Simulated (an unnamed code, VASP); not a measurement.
**One calculation of Li2O, two programs**

```
CELL_PARAMETERS angstrom
0.00000 2.34226 2.34226
2.34226 0.00000 2.34226
2.34226 2.34226 0.00000
ATOMIC_POSITIONS crystal
O 0.00000 0.00000 0.00000
Li 0.25000 0.25000 0.25000
Li 0.75000 0.75000 0.75000
```

Alike in both runs: task single point; functional PBEsol; k mesh 10 × 10 × 10; occupations fermi-dirac, width 0.05 eV; no spin polarisation.

```csv
,VASP,unnamed code
version,VASP 6.6.1,unnamed code
potentials or method,"VASP PAW PBE potentials, release 64 (O, Li_sv)",unnamed-code PAW
plane-wave cutoff (eV),750,420
valence electrons in the cell,12,12
```

|  | VASP | unnamed code | unnamed code less VASP |
| --- | --- | --- | --- |
| gap on the k mesh at the Fermi level (eV) | 4.75 | 4.75 | +0.008 |
| least direct gap on the mesh (eV) | 4.86 | 4.86 | 0.000 |
| pressure (GPa) | -4.9 | -4.9 | +0.01 |

VASP's potentials were made for PBE, not for PBEsol.

Time and hardware:

- unnamed code: 0.59 s of wall time on 2 threads of an Arm Neoverse V2, started by `dft run input.yaml --threads 2 --pin off --max-ram 5632MiB --backend cpu --events-out ev --progress --plain --runs-dir out`.

Each time is that of a single run on a shared host, so it is rough. A run may also have computed things that aren't shown. The unnamed code was a development build. These times show the scale of the cost.
